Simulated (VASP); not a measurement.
# Mo12S in VASP: relaxation of the atoms with PBE

Aim: the relaxation of the atoms of Mo12S with PBE.

Program: VASP 6.6.1. These are calculated values, not measurements. Logs are shortened: lines on timing, memory, paths and dates and some standing lists are left out, and cuts for length are marked.

## 1. The cell of the first run

The cell holds a slab with vacuum, 13 atoms: a = 5.474 Å, b = 5.474 Å, c = 19.808 Å, α = 90.00°, β = 90.00°, γ = 109.47°.

## 2. Relaxation of the atoms, PBE

File INCAR:

```
ALGO = Normal ; DIPOL = 0.5 0.5 0.327
EDIFF = 1E-6 ; EDIFFG = -0.025
ENCUT = 520 ; GGA = PE
IBRION = 2 ; IDIPOL = 3
ISIF = 2 ; ISMEAR = 0
KPAR = 4 ; LASPH = True
LCHARG = False ; LDIPOL = True
LREAL = False ; LWAVE = False
NELM = 100 ; NSW = 36
PREC = Accurate ; SIGMA = 0.1
```

File KPOINTS:

```
k-points
0
Gamma
  5 5 1
```

File POSCAR:

```
Mo12S
1.0
    5.4740909335      0.0000000000      0.0000000000
   -1.8246969778      5.1610224265      0.0000000000
    0.0000000000      0.0000000000     19.8082441086
Mo S
12 1
Selective dynamics
Direct
    0.2500000000      0.2500000000      0.2019361221  F F F
    0.2500000000      0.7500000000      0.2019361221  F F F
    0.7500000000      0.2500000000      0.2019361221  F F F
    0.7500000000      0.7500000000      0.2019361221  F F F
    0.0000000000      0.0000000000      0.3106875862  F F F
    0.0000000000      0.5000000000      0.3106875862  F F F
    0.5000000000      0.0000000000      0.3106875862  F F F
    0.5000000000      0.5000000000      0.3106875862  F F F
    0.2500000000      0.2500000000      0.4194336491  F F F
    0.2500000000      0.7500000000      0.4194336491  F F F
    0.7500000000      0.2500000000      0.4194336491  F F F
    0.7500000000      0.7500000000      0.4194336491  F F F
    0.3333333333      0.6666666667      0.5244781295  F F T
```

Potentials or basis: VASP PAW PBE potentials, release 64 (Mo_sv, S).

Run with:

```bash
> cat potpaw_PBE.64/Mo_sv/POTCAR potpaw_PBE.64/S/POTCAR > POTCAR
> mpirun -np 4 vasp_std > vasp.out
```

OUTCAR:

```text
EDIFF = 1E-6
   EDIFFG = -0.025
   ENCUT = 520
   GGA = PE
   IBRION = 2
   ISIF = 2
   ISMEAR = 0
   LASPH = True
   LREAL = False
   NELM = 100
   NSW = 36
   PREC = Accurate

 ion  position               nearest neighbor table
   1  0.250  0.250  0.202-   5 2.67   8 2.67   2 2.74   2 2.74   3 2.74   3 2.74   7 3.10   6 3.10
                             4 3.16   4 3.16
   2  0.250  0.750  0.202-   6 2.67   7 2.67   1 2.74   1 2.74   4 2.74   4 2.74   5 3.10   8 3.10
                             3 3.16   3 3.16
   3  0.750  0.250  0.202-   6 2.67   7 2.67   4 2.74   4 2.74   1 2.74   1 2.74   5 3.10   8 3.10
                             2 3.16   2 3.16
   4  0.750  0.750  0.202-   5 2.67   8 2.67   3 2.74   3 2.74   2 2.74   2 2.74   7 3.10   6 3.10
                             1 3.16   1 3.16
   5  0.000  0.000  0.311-   9 2.67  12 2.67   1 2.67   4 2.67   6 2.74   6 2.74   7 2.74   7 2.74
                            11 3.10  10 3.10   3 3.10   2 3.10   8 3.16   8 3.16
   6  0.000  0.500  0.311-  10 2.67  11 2.67   2 2.67   3 2.67   5 2.74   5 2.74   8 2.74   8 2.74
                             9 3.10  12 3.10   1 3.10   4 3.10   7 3.16   7 3.16
   7  0.500  0.000  0.311-  10 2.67  11 2.67   2 2.67   3 2.67   8 2.74   8 2.74   5 2.74   5 2.74
                             9 3.10  12 3.10   1 3.10   4 3.10   6 3.16   6 3.16
   8  0.500  0.500  0.311-   9 2.67  12 2.67   1 2.67   4 2.67   7 2.74   7 2.74   6 2.74   6 2.74
                            11 3.10  10 3.10   3 3.10   2 3.10   5 3.16   5 3.16
   9  0.250  0.250  0.419-   5 2.67   8 2.67  10 2.74  10 2.74  11 2.74  11 2.74  13 3.01   6 3.10
                             7 3.10  12 3.16  12 3.16
  10  0.250  0.750  0.419-  13 2.21   7 2.67   6 2.67   9 2.74   9 2.74  12 2.74  12 2.74   8 3.10
                             5 3.10  11 3.16  11 3.16
  11  0.750  0.250  0.419-   6 2.67   7 2.67  12 2.74  12 2.74   9 2.74   9 2.74   5 3.10   8 3.10
                            10 3.16  10 3.16
  12  0.750  0.750  0.419-   5 2.67   8 2.67  11 2.74  11 2.74  10 2.74  10 2.74  13 3.01   6 3.10
                             7 3.10   9 3.16   9 3.16
  13  0.333  0.667  0.524-  10 2.21   9 3.01  12 3.01

  LATTYP: Found a base centered orthorhombic cell.
 ALAT       =     6.3209357480
 B/A-ratio  =     1.4142135624
 C/A-ratio  =     3.1337518523

  Lattice vectors:

 A1 = (   5.4740909335,   0.0000000000,   0.0000000000)
 A2 = (  -1.8246969778,   5.1610224265,   0.0000000000)
 A3 = (   0.0000000000,   0.0000000000,  19.8082441086)

Analysis of symmetry for initial positions (statically):
=====================================================================
 Subroutine PRICEL returns:
 Original cell was already a primitive cell.

 Routine SETGRP: Setting up the symmetry group for a
 base centered orthorhombic supercell.

 Subroutine GETGRP returns: Found  2 space group operations
 (whereof  2 operations were pure point group operations)
 out of a pool of  8 trial point group operations.

The static configuration has the point symmetry C_1h.

Analysis of symmetry for dynamics (positions and initial velocities):
=====================================================================
 Subroutine PRICEL returns:
 Original cell was already a primitive cell.

 Routine SETGRP: Setting up the symmetry group for a
 base centered orthorhombic supercell.

 Subroutine GETGRP returns: Found  2 space group operations
 (whereof  2 operations were pure point group operations)
 out of a pool of  8 trial point group operations.

The dynamic configuration has the point symmetry C_1h.

Analysis of constrained symmetry for selective dynamics:
=====================================================================
 Subroutine PRICEL returns:
 Original cell was already a primitive cell.

 Routine SETGRP: Setting up the symmetry group for a
 base centered orthorhombic supercell.

 Subroutine GETGRP returns: Found  2 space group operations
 (whereof  2 operations were pure point group operations)
 out of a pool of  8 trial point group operations.

The constrained configuration has the point symmetry C_1h.

 Subroutine INISYM returns: Found  2 space group operations
 (whereof  2 operations are pure point group operations),
 and found     1 'primitive' translations

----------------------------------------------------------------------------------------

                                     Primitive cell

  volume of cell :     559.6207

  direct lattice vectors                    reciprocal lattice vectors
     5.474090934  0.000000000  0.000000000     0.182678734  0.064586686  0.000000000
    -1.824696978  5.161022426  0.000000000     0.000000000  0.193760057  0.000000000
     0.000000000  0.000000000 19.808244109     0.000000000  0.000000000  0.050484031

  length of vectors
     5.474090934  5.474090933 19.808244109     0.193760057  0.193760057  0.050484031

  position of ions in fractional coordinates (direct lattice)
     0.250000000  0.250000000  0.201936122
     0.250000000  0.750000000  0.201936122
     0.750000000  0.250000000  0.201936122
     0.750000000  0.750000000  0.201936122
     0.000000000  0.000000000  0.310687586
     0.000000000  0.500000000  0.310687586
     0.500000000  0.000000000  0.310687586
     0.500000000  0.500000000  0.310687586
     0.250000000  0.250000000  0.419433649
     0.250000000  0.750000000  0.419433649
     0.750000000  0.250000000  0.419433649
     0.750000000  0.750000000  0.419433649
     0.333333333  0.666666667  0.524478129

  ion indices of the primitive-cell ions
   primitive index   ion index
                 1           1
                 2           2
                 3           3
                 4           4
                 5           5
                 6           6
                 7           7
                 8           8
                 9           9
                10          10
                11          11
                12          12
                13          13

----------------------------------------------------------------------------------------

 KPOINTS: k-points

Automatic generation of k-mesh.
 Grid dimensions read from file:
 generate k-points for:    5    5    1

 Generating k-lattice:

  Cartesian coordinates                     Fractional coordinates (reciprocal lattice)
     0.036535747  0.012917337  0.000000000     0.200000000 -0.000000000  0.000000000
     0.000000000  0.038752011  0.000000000     0.000000000  0.200000000  0.000000000
     0.000000000  0.000000000  0.050484031     0.000000000  0.000000000  1.000000000

  Length of vectors
     0.038752011  0.038752011  0.050484031

  Shift w.r.t. Gamma in fractional coordinates (k-lattice)
     0.000000000  0.000000000  0.000000000

 Subroutine IBZKPT returns following result:
 ===========================================

 Found      9 irreducible k-points:

 Following reciprocal coordinates:
            Coordinates               Weight
  0.000000  0.000000  0.000000      1.000000
  0.200000 -0.000000  0.000000      4.000000
  0.400000  0.000000  0.000000      4.000000
  0.200000  0.200000  0.000000      2.000000
  0.400000  0.200000  0.000000      4.000000
 -0.400000  0.200000  0.000000      4.000000
 -0.200000  0.200000  0.000000      2.000000
  0.400000  0.400000  0.000000      2.000000
 -0.400000  0.400000  0.000000      2.000000
   k-points           NKPTS =      9   k-points in BZ     NKDIM =      9   number of bands    NBANDS=    104
   number of dos      NEDOS =    301   number of ions     NIONS =     13
   total plane-waves  NPLWV = 264600
   dimension x,y,z NGX =    42 NGY =   42 NGZ =  150
   dimension x,y,z NGXF=    84 NGYF=   84 NGZF=  300
   ions per type =              12   1
   NGX,Y,Z   is equivalent  to a cutoff of  12.76, 12.76, 12.59 a.u.
   NGXF,Y,Z  is equivalent  to a cutoff of  25.51, 25.51, 25.18 a.u.
 SYSTEM =  unknown system
   PREC   = accura    normal or accurate (medium, high low for compatibility)
   ISTART =      0    job   : 0-new  1-cont  2-samecut
   ICHARG =      2    charge: 1-file 2-atom 10-const
   ISPIN  =      1    spin polarized calculation?
   LNONCOLLINEAR =      F non collinear calculations
   LSORBIT =      F    spin-orbit coupling
   LASPH  =      T    aspherical Exc in radial PAW
   ENCUT  =  520.0 eV  38.22 Ry    6.18 a.u.  10.18 10.18 36.83*2*pi/ulx,y,z
   NELM   =    100;   NELMIN=  2; NELMDL= -5     # of ELM steps
   EDIFF  = 0.1E-05   stopping-criterion for ELM
   LREAL  =      F    real-space projection
   EDIFFG = -.3E-01   stopping-criterion for IOM
   NSW    =     36    number of steps for IOM
   IBRION =      2    ionic relax: 0-MD 1-quasi-New 2-CG
   NFREE  =      1    steps in history (QN), initial steepest desc. (CG)
   ISIF   =      2    stress and relaxation
   ISYM   =      2    0-nonsym 1-usesym 2-fastsym
   POTIM  = 0.5000    time-step for ionic-motion
   TEBEG  =    0.0;   TEEND  =   0.0 temperature during run
   PSTRESS=    0.0 pullay stress
   NELECT =     174.0000    total number of electrons
   NUPDOWN=      -1.0000    fix difference up-down
   EMIN   =  10.00;   EMAX   =-10.00  energy-range for DOS
   EFERMI =   0.00;   METHOD = LEGACY
   ISMEAR =     0;   SIGMA  =   0.10  broadening in eV -4-tet -1-fermi 0-gaus
   EFERMI_NEDOS =   21; number of points for ismear=-14 and -15
   IALGO  =     38    algorithm
   IMIX   =      4    mixing-type and parameters
     AMIX     =   0.40;   BMIX     =  1.00
     AMIX_MAG =   1.60;   BMIX_MAG =  1.00
  volume/ion in A,a.u.               =      43.05       290.50
  Fermi-wavevector in a.u.,A,eV,Ry     =   1.109073  2.095843 16.735740  1.230042
  Thomas-Fermi vector in A             =   2.245608
   LORBIT       =      0    0 simple, 1 ext, 2 COOP (PROOUT), +10 PAW based schemes
   GGA     = PE    functional components
   LHFCALC =     F    Hartree Fock is set to
   AEXX    =    0.0000 exact exchange contribution
   IVDW    =     0    specifies the selected vdW correction
   LEPSILON=     F    determine dielectric tensor
   LRPA    =     F    only Hartree local field effects (RPA)
 conjugate gradient relaxation of ions
 non-spin polarized calculation
 Gauss-broadening in eV      SIGMA  =   0.10
  energy-cutoff  :      520.00
  volume of cell :      559.62
 maximum number of plane-waves:     15102
 NGX is ok and might be reduce to    42

 dipolmoment           0.000000      0.000000     -0.026060 electrons x Angstroem

--------------------------------------- Ionic step        1  -------------------------------------------

 number of electron     173.9999987 magnetization

 Free energy of the ion-electron system (eV)
  ---------------------------------------------------
  ext. energy  EPLUGINS =         0.00000000
  ---------------------------------------------------
  free energy    TOTEN  =      -126.97266509 eV

  energy without entropy =     -126.89895037  energy(sigma->0) =     -126.93580773

------------------------ aborting loop because EDIFF is reached ----------------------------------------

  FORCE on cell =-STRESS in cart. coord.  units (eV):
  Direction    XX          YY          ZZ          XY          YZ          ZX
  --------------------------------------------------------------------------------------
  -------------------------------------------------------------------------------------
  Total       -9.0021277     -9.2715415      1.6582420     -0.3810086     -1.6177584      2.2878549
  in kB      -25.7728247    -26.5441484      4.7474976     -1.0908164     -4.6315943      6.5500608
  external PRESSURE =     -15.8564918 kB  Pullay stress =       0.0000000 kB
[... 81 lines left out ...]
--------------------------------------- Ionic step        3  -------------------------------------------

 number of electron     173.9999988 magnetization

 dipolmoment           0.000000      0.000000      0.081609 electrons x Angstroem

 Free energy of the ion-electron system (eV)
  ---------------------------------------------------
  ext. energy  EPLUGINS =         0.00000000
  ---------------------------------------------------
  free energy    TOTEN  =      -126.97562311 eV

  energy without entropy =     -126.90209773  energy(sigma->0) =     -126.93886042

 E-fermi :   1.3798     XC(G=0):  -5.8341

 val. band max:        1.3796141081   @ k =  -0.4000   0.4000   0.0000
 cond. band min:       1.4157622125   @ k =   0.4000   0.0000   0.0000
 fundamental gap:      0.0361481044
 Fermi energy:         1.3797928153

 k-point     1 :       0.0000    0.0000    0.0000
  band No.  band energies     occupation
      1     -59.8452      2.00000
      2     -59.6730      2.00000
      3     -59.6409      2.00000
      4     -59.6134      2.00000
      5     -59.6002      2.00000
      6     -59.5425      2.00000
[... 907 lines left out ...]
     98       2.2431      0.00000
     99       2.3577      0.00000
 [bands above 99 left out]

------------------------ aborting loop because EDIFF is reached ----------------------------------------

 vacuum level on the upper side and lower side of the slab       (xc-potential included)         0.246        -0.258

  FORCE on cell =-STRESS in cart. coord.  units (eV):
  Direction    XX          YY          ZZ          XY          YZ          ZX
  --------------------------------------------------------------------------------------
  -------------------------------------------------------------------------------------
  Total       -8.8854973     -9.1934793      2.3605178     -0.4355523     -1.7340651      2.4523375
  in kB      -25.4389154    -26.3206586      6.7580924     -1.2469732     -4.9645770      7.0209695
  external PRESSURE =     -15.0004939 kB  Pullay stress =       0.0000000 kB
[... 28 lines left out ...]
  FREE ENERGIE OF THE ION-ELECTRON SYSTEM (eV)
  ---------------------------------------------------
  free  energy   TOTEN  =      -126.9756231129 eV

  energy  without entropy=     -126.9020977309  energy(sigma->0) =     -126.93886042

 reached required accuracy - stopping structural energy minimisation

 vacuum level on the upper side and lower side of the slab         6.536         6.043
```

Wall time 9.1 min (4 MPI ranks of AMD EPYC 9R45 (Zen 5), shared host); peak memory 0.81 GiB.

Results:

- Free energy: -126.9756 eV
- Energy gained by relaxing: 0.2 meV/atom
- Ionic steps: 3
- Band gap on the k mesh: zero (bands 87 and 88 overlap by 1.53 eV)

Step by step:
```csv
step,energy change (eV),largest force on free atoms (eV/Å),pressure (GPa)
1,0.0000,0.3166,-1.59
2,-0.0029,0.0567,-1.51
3,-0.0030,0.0013,-1.50
```

Final structure:
```
CELL_PARAMETERS angstrom
5.47409 0.00000 0.00000
-1.82470 5.16102 0.00000
0.00000 0.00000 19.80824
ATOMIC_POSITIONS crystal
Mo 0.25000 0.25000 0.20194
Mo 0.25000 0.75000 0.20194
Mo 0.75000 0.25000 0.20194
Mo 0.75000 0.75000 0.20194
Mo 0.00000 0.00000 0.31069
Mo 0.00000 0.50000 0.31069
Mo 0.50000 0.00000 0.31069
Mo 0.50000 0.50000 0.31069
Mo 0.25000 0.25000 0.41943
Mo 0.25000 0.75000 0.41943
Mo 0.75000 0.25000 0.41943
Mo 0.75000 0.75000 0.41943
S 0.33333 0.66667 0.52354
```

Levels at points of the mesh, in eV from the Fermi level:
| k point | band 84 | band 85 | band 86 | band 87 | band 88 | band 89 | band 90 | band 91 |
| --- | --- | --- | --- | --- | --- | --- | --- | --- |
| (0.00, 0.00, 0.00) | 0.24 | 0.63 | 0.91 | 0.99 | 1.31 | 1.31 | 1.32 | 1.36 |

The gap in the log of VASP goes by the Fermi energy; the results here count the filled bands.